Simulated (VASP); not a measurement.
Wanted: the native input for a VASP 6.6.1 run.

```
Task                   : single point
Functional             : LDA
Potentials or basis    : VASP PAW LDA potentials, release 64 (Si)
Cutoff                 : 520 eV
k mesh                 : 26 × 26 × 26
Occupations            : gaussian, width 0.15 eV
Spin                   : no spin polarisation
Dipole correction      : no
Further INCAR settings : ALGO = Normal; EDIFF = 1e-06; NBANDS = 11
```

The structure of Si lies in POSCAR:

```
Si
1.0
   -2.5015362239      2.5015362239      1.3705641976
    2.5015362239     -2.5015362239      1.3705641976
    2.5015362239      2.5015362239     -1.3705641976
Si
2
Direct
    0.2500000000      0.7500000000      0.5000000000
    0.5000000000      0.5000000000      0.0000000000
```

This cell differs from its parent crystal: strain +0.050 along x and y, +0.050 along z.

These files were run (other wordings do the same):

INCAR

```
SYSTEM = Si
PREC     = Accurate       ! precision mode
ENCUT    = 520            ! plane-wave cutoff, eV
EDIFF    = 1E-6           ! SCF threshold, eV
ISMEAR   = 0              ! smearing method
SIGMA    = 0.15           ! smearing width, eV
LREAL    = .False.        ! projectors in reciprocal space
LASPH    = .True.         ! aspherical terms in the spheres
NELM     = 80             ! most SCF steps
ALGO     = Normal         ! electronic algorithm
ISIF     = 2              ! what is computed and relaxed
LWAVE    = .False.        ! write WAVECAR
LCHARG   = .False.        ! write CHGCAR
NBANDS   = 11             ! bands
```

KPOINTS

```
regular mesh
0
Gamma
  26 26 26
  0 0 0
```

Potentials or basis: VASP PAW LDA potentials, release 64 (Si).

Launch:

```console
$ cat potpaw_LDA.64/Si/POTCAR > POTCAR
$ mpirun -np 1 vasp_std > vasp.out
```

Results of the run:

The pressure is -12.3 GPa and the band gap on the k mesh is zero (bands 4 and 5 overlap by 5.57 eV).

Caveat: the cell differs from its parent crystal (strain +0.050 along x and y, +0.050 along z); the cell stands under tension.

It took 4.4 min on 1 thread of Intel(R) Xeon(R) Platinum 8259CL CPU @ 2.50GHz (Skylake/Cascade Lake), with other jobs on the host, peak memory 0.46 GiB.
